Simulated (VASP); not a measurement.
# FrCl (Pm-3m) in VASP: notebook, part 2 of 2

VASP 6.6.1.

## 5. Single point, PBE (37.39 Å³/atom)

This run uses another cell than the first one, of 37.39 Å³/atom.

INCAR reads:

```
SYSTEM = FrCl
PREC = Accurate
ENCUT = 500
EDIFF = 1E-6
ISMEAR = 0
SIGMA = 0.05
LREAL = .False.
LASPH = .True.
NELM = 120
ALGO = Normal
ISIF = 2
LWAVE = .False.
LCHARG = .False.
GGA = PE
NBANDS = 15
GGA_COMPAT = .False.
```

KPOINTS reads:

```
regular mesh
0
Gamma
  6 6 6
  0 0 0
```

POSCAR reads:

```
FrCl
1.0
    4.2128578619      0.0000000000      0.0000000000
    0.0000000000      4.2128578619      0.0000000000
    0.0000000000      0.0000000000      4.2128578619
Fr Cl
1 1
Direct
    0.0000000000      0.0000000000      0.0000000000
    0.5000000000      0.5000000000      0.5000000000
```

Potentials or basis: VASP PAW PBE potentials, release 64 (Fr_sv, Cl).

Command:

```bash
cat potpaw_PBE.64/Fr_sv/POTCAR potpaw_PBE.64/Cl/POTCAR > POTCAR
mpirun -np 1 vasp_std > vasp.out
```

OUTCAR:

```text
SYSTEM = FrCl
   PREC = Accurate
   ENCUT = 500
   EDIFF = 1E-6
   ISMEAR = 0
   LREAL = .False.
   LASPH = .True.
   NELM = 120
   ISIF = 2
   GGA = PE

 ion  position               nearest neighbor table
   1  0.000  0.000  0.000-
   2  0.500  0.500  0.500-

  LATTYP: Found a simple cubic cell.
 ALAT       =     4.2128578619

  Lattice vectors:

 A1 = (   4.2128578619,   0.0000000000,   0.0000000000)
 A2 = (   0.0000000000,   4.2128578619,   0.0000000000)
 A3 = (   0.0000000000,   0.0000000000,   4.2128578619)

Analysis of symmetry for initial positions (statically):
=====================================================================
 Subroutine PRICEL returns:
 Original cell was already a primitive cell.

 Routine SETGRP: Setting up the symmetry group for a
 simple cubic supercell.

 Subroutine GETGRP returns: Found 48 space group operations
 (whereof 48 operations were pure point group operations)
 out of a pool of 48 trial point group operations.

The static configuration has the point symmetry O_h .

Analysis of symmetry for dynamics (positions and initial velocities):
=====================================================================
 Subroutine PRICEL returns:
 Original cell was already a primitive cell.

 Routine SETGRP: Setting up the symmetry group for a
 simple cubic supercell.

 Subroutine GETGRP returns: Found 48 space group operations
 (whereof 48 operations were pure point group operations)
 out of a pool of 48 trial point group operations.

The dynamic configuration has the point symmetry O_h .

 Subroutine INISYM returns: Found 48 space group operations
 (whereof 48 operations are pure point group operations),
 and found     1 'primitive' translations

----------------------------------------------------------------------------------------

                                     Primitive cell

  volume of cell :      74.7705

  direct lattice vectors                    reciprocal lattice vectors
     4.212857862  0.000000000  0.000000000     0.237368559  0.000000000  0.000000000
     0.000000000  4.212857862  0.000000000     0.000000000  0.237368559  0.000000000
     0.000000000  0.000000000  4.212857862     0.000000000  0.000000000  0.237368559

  length of vectors
     4.212857862  4.212857862  4.212857862     0.237368559  0.237368559  0.237368559

  position of ions in fractional coordinates (direct lattice)
     0.000000000  0.000000000  0.000000000
     0.500000000  0.500000000  0.500000000

  ion indices of the primitive-cell ions
   primitive index   ion index
                 1           1
                 2           2

----------------------------------------------------------------------------------------

 KPOINTS: regular mesh

Automatic generation of k-mesh.
 Grid dimensions read from file:
 generate k-points for:    6    6    6

 Generating k-lattice:

  Cartesian coordinates                     Fractional coordinates (reciprocal lattice)
     0.039561427  0.000000000  0.000000000     0.166666667  0.000000000  0.000000000
     0.000000000  0.039561427  0.000000000     0.000000000  0.166666667  0.000000000
     0.000000000  0.000000000  0.039561427     0.000000000  0.000000000  0.166666667

  Length of vectors
     0.039561427  0.039561427  0.039561427

  Shift w.r.t. Gamma in fractional coordinates (k-lattice)
     0.000000000  0.000000000  0.000000000

 Subroutine IBZKPT returns following result:
 ===========================================

 Found     20 irreducible k-points:

 Following reciprocal coordinates:
            Coordinates               Weight
  0.000000  0.000000  0.000000      1.000000
  0.166667  0.000000  0.000000      6.000000
  0.333333  0.000000  0.000000      6.000000
  0.500000  0.000000  0.000000      3.000000
  0.166667  0.166667  0.000000     12.000000
  0.333333  0.166667  0.000000     24.000000
[... 12 lines left out ...]
  0.500000  0.500000  0.333333      6.000000
  0.500000  0.500000  0.500000      1.000000
   k-points           NKPTS =     20   k-points in BZ     NKDIM =     20   number of bands    NBANDS=     15
   number of dos      NEDOS =    301   number of ions     NIONS =      2
   total plane-waves  NPLWV =  32768
   dimension x,y,z NGX =    32 NGY =   32 NGZ =   32
   dimension x,y,z NGXF=    64 NGYF=   64 NGZF=   64
   ions per type =               1   1
   NGX,Y,Z   is equivalent  to a cutoff of  12.63, 12.63, 12.63 a.u.
   NGXF,Y,Z  is equivalent  to a cutoff of  25.26, 25.26, 25.26 a.u.
 SYSTEM =  FrCl
   PREC   = accura    normal or accurate (medium, high low for compatibility)
   ISTART =      0    job   : 0-new  1-cont  2-samecut
   ICHARG =      2    charge: 1-file 2-atom 10-const
   ISPIN  =      1    spin polarized calculation?
   LNONCOLLINEAR =      F non collinear calculations
   LSORBIT =      F    spin-orbit coupling
   LASPH  =      T    aspherical Exc in radial PAW
   ENCUT  =  500.0 eV  36.75 Ry    6.06 a.u.   7.68  7.68  7.68*2*pi/ulx,y,z
   NELM   =    120;   NELMIN=  2; NELMDL= -5     # of ELM steps
   EDIFF  = 0.1E-05   stopping-criterion for ELM
   LREAL  =      F    real-space projection
   EDIFFG = 0.1E-04   stopping-criterion for IOM
   NSW    =      0    number of steps for IOM
   IBRION =     -1    ionic relax: 0-MD 1-quasi-New 2-CG
   NFREE  =      0    steps in history (QN), initial steepest desc. (CG)
   ISIF   =      2    stress and relaxation
   ISYM   =      2    0-nonsym 1-usesym 2-fastsym
   POTIM  = 0.5000    time-step for ionic-motion
   TEBEG  =    0.0;   TEEND  =   0.0 temperature during run
   PSTRESS=    0.0 pullay stress
   NELECT =      16.0000    total number of electrons
   NUPDOWN=      -1.0000    fix difference up-down
   EMIN   =  10.00;   EMAX   =-10.00  energy-range for DOS
[... 5 lines left out ...]
     AMIX     =   0.40;   BMIX     =  1.00
     AMIX_MAG =   1.60;   BMIX_MAG =  1.00
  volume/ion in A,a.u.               =      37.39       252.29
  Fermi-wavevector in a.u.,A,eV,Ry     =   0.979200  1.850419 13.045707  0.958832
  Thomas-Fermi vector in A             =   2.110035
   LORBIT       =      0    0 simple, 1 ext, 2 COOP (PROOUT), +10 PAW based schemes
   GGA     = PE    functional components
   LHFCALC =     F    Hartree Fock is set to
   AEXX    =    0.0000 exact exchange contribution
   IVDW    =     0    specifies the selected vdW correction
   LEPSILON=     F    determine dielectric tensor
   LRPA    =     F    only Hartree local field effects (RPA)
 non-spin polarized calculation
 Gauss-broadening in eV      SIGMA  =   0.05
  energy-cutoff  :      500.00
  volume of cell :       74.77
 maximum number of plane-waves:      1924
 NGX is ok and might be reduce to    32
   NGX = 15   NGY = 15   NGZ = 15

 number of electron      15.9999994 magnetization

 Free energy of the ion-electron system (eV)
  ---------------------------------------------------
  ext. energy  EPLUGINS =         0.00000000
  ---------------------------------------------------
  free energy    TOTEN  =        -6.26512651 eV

  energy without entropy =       -6.26512651  energy(sigma->0) =       -6.26512651

 E-fermi :   0.1533     XC(G=0):  -8.2590

 val. band max:       -0.0930153899   @ k =   0.0000   0.0000   0.0000
 cond. band min:       4.4480555361   @ k =   0.0000   0.0000   0.0000
 fundamental gap:      4.5410709260
 Fermi energy:         0.1533421754

 k-point     1 :       0.0000    0.0000    0.0000
  band No.  band energies     occupation
      1     -21.4499      2.00000
      2     -12.2830      2.00000
      3      -4.9168      2.00000
      4      -4.9168      2.00000
      5      -4.9168      2.00000
      6      -0.0930      2.00000
      7      -0.0930      2.00000
      8      -0.0930      2.00000
      9       4.4481      0.00000
     10       5.3967      0.00000
     11       5.3967      0.00000
     12      10.4713      0.00000
     13      10.4713      0.00000
     14      10.4713      0.00000
     15      12.8327      0.00000
[... 325 lines left out ...]
 k-point    20 :       0.5000    0.5000    0.5000
  band No.  band energies     occupation
      1     -21.2948      2.00000
      2     -12.1296      2.00000
      3      -5.5510      2.00000
      4      -5.5510      2.00000
      5      -5.5510      2.00000
      6      -1.1522      2.00000
      7      -1.1522      2.00000
      8      -1.1522      2.00000
      9       8.4545      0.00000
     10       8.4545      0.00000
     11       8.4545      0.00000
     12      10.6601      0.00000
     13      10.6601      0.00000
     14      10.6601      0.00000
     15      12.7162      0.00000

------------------------ aborting loop because EDIFF is reached ----------------------------------------

  FORCE on cell =-STRESS in cart. coord.  units (eV):
  Direction    XX          YY          ZZ          XY          YZ          ZX
  --------------------------------------------------------------------------------------
  -------------------------------------------------------------------------------------
  Total        0.4086654      0.4086654      0.4086654      0.0000000      0.0000000     -0.0000000
  in kB        8.7568530      8.7568530      8.7568530      0.0000000      0.0000000     -0.0000000
  external PRESSURE =       8.7568530 kB  Pullay stress =       0.0000000 kB

 VOLUME and BASIS-vectors are now :
 -----------------------------------------------------------------------------
  energy-cutoff  :      500.00
  volume of cell :       74.77
      direct lattice vectors                 reciprocal lattice vectors
     4.212857862  0.000000000  0.000000000     0.237368559  0.000000000  0.000000000
     0.000000000  4.212857862  0.000000000     0.000000000  0.237368559  0.000000000
     0.000000000  0.000000000  4.212857862     0.000000000  0.000000000  0.237368559

 POSITION                                       TOTAL-FORCE (eV/Angst)
 -----------------------------------------------------------------------------------
      0.00000      0.00000      0.00000         0.000000      0.000000      0.000000
      2.10643      2.10643      2.10643         0.000000      0.000000      0.000000
 -----------------------------------------------------------------------------------
    total drift:                                0.000000      0.000000     -0.000000

  FREE ENERGIE OF THE ION-ELECTRON SYSTEM (eV)
  ---------------------------------------------------
  free  energy   TOTEN  =        -6.2651265079 eV

  energy  without entropy=       -6.2651265079  energy(sigma->0) =       -6.26512651
```

OSZICAR:

```text
N       E                     dE             d eps       ncg     rms          rms(c)
DAV:   1     0.944629512316E+02    0.94463E+02   -0.60704E+03   600   0.873E+02
DAV:   2     0.671898787534E+00   -0.93791E+02   -0.85988E+02   887   0.164E+02
DAV:   3    -0.659644832030E+01   -0.72683E+01   -0.72374E+01   852   0.515E+01
DAV:   4    -0.672627747263E+01   -0.12983E+00   -0.12980E+00   990   0.678E+00
DAV:   5    -0.672726936305E+01   -0.99189E-03   -0.99185E-03   859   0.523E-01    0.320E+00
DAV:   6    -0.631223295082E+01    0.41504E+00   -0.47383E-01   712   0.414E+00    0.181E+00
DAV:   7    -0.626361155182E+01    0.48621E-01   -0.18663E-01   782   0.227E+00    0.146E+00
DAV:   8    -0.626399754984E+01   -0.38600E-03   -0.17972E-02   816   0.737E-01    0.532E-01
DAV:   9    -0.626476134705E+01   -0.76380E-03   -0.29803E-03   747   0.424E-01    0.140E-01
DAV:  10    -0.626500601220E+01   -0.24467E-03   -0.39356E-04   928   0.111E-01    0.835E-02
DAV:  11    -0.626512498684E+01   -0.11897E-03   -0.15930E-04   684   0.924E-02    0.408E-02
DAV:  12    -0.626512603893E+01   -0.10521E-05   -0.48152E-06  1049   0.128E-02    0.150E-02
DAV:  13    -0.626512650793E+01   -0.46900E-06   -0.55436E-07   601   0.591E-03
   1 F= -.62651265E+01 E0= -.62651265E+01  d E =-.112144E-13
```

Wall time 24 s (1 thread of Intel Xeon 8259CL, shared host); peak memory 0.19 GiB.

What came out:

* Free energy: -6.2651 eV
* Pressure: 0.9 GPa
* Band gap on the k mesh: 4.54 eV

Caveat: spin-orbit coupling is left out, which moves the levels of the heavy elements.

## 6. Summary

```tsv
cell	k mesh	gap on the mesh (eV)	pressure (GPa)
a = 4.569 Å, 2 atoms	4 × 4 × 4	3.77	-1.6
a = 4.666 Å, 2 atoms	4 × 4 × 4	3.60	-1.9
a = 4.647 Å, 2 atoms	4 × 4 × 4	3.63	-1.8
a = 4.213 Å, 2 atoms	6 × 6 × 6	4.54	0.9
```

Alike in all rows: task single point; level PBE; potentials or basis VASP PAW PBE potentials, release 64 (Fr_sv, Cl); no spin polarisation; cutoff (eV) 500; smearing gaussian 0.05 eV.

Caveats: spin-orbit coupling is left out, which moves the levels of the heavy elements.

Total energies depend on the potentials used, so only differences within one code and one set of settings carry meaning.
